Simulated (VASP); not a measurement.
BN, 2 atoms in the cell. The cell holds a slab with vacuum, 2 atoms: a = 2.504 Å, b = 2.504 Å, c = 10.000 Å, α = 90.00°, β = 90.00°, γ = 120.00°. 

| Property | Result |
| --- | --- |
| Program | VASP 6.6.1 |
| Task | single point |
| Functional | PBE |
| Potentials or basis | VASP PAW PBE potentials, release 64 (B, N) |
| Cutoff | 520 eV |
| k mesh | 6 × 6 × 1 |
| Occupations | gaussian, width 0.01 eV |
| Spin | no spin polarisation |
| Dipole correction | no |
| Further INCAR settings | ALGO = Normal; EDIFF = 1e-06; NBANDS = 11; NELMDL = -8 |

Potentials or basis: VASP PAW PBE potentials, release 64 (B, N).

Command:

```console
$ cat potpaw_PBE.64/B/POTCAR potpaw_PBE.64/N/POTCAR > POTCAR
$ mpirun -np 1 vasp_std > vasp.out
```

Hardware: 1 thread of Intel Xeon 6975P-C, on a shared host.

How long does it take, and how much memory?

Wall time 8.1 s on 1 thread of Intel Xeon 6975P-C (shared host), peak memory 0.16 GiB. Counts: scf iterations 20, k points 7.
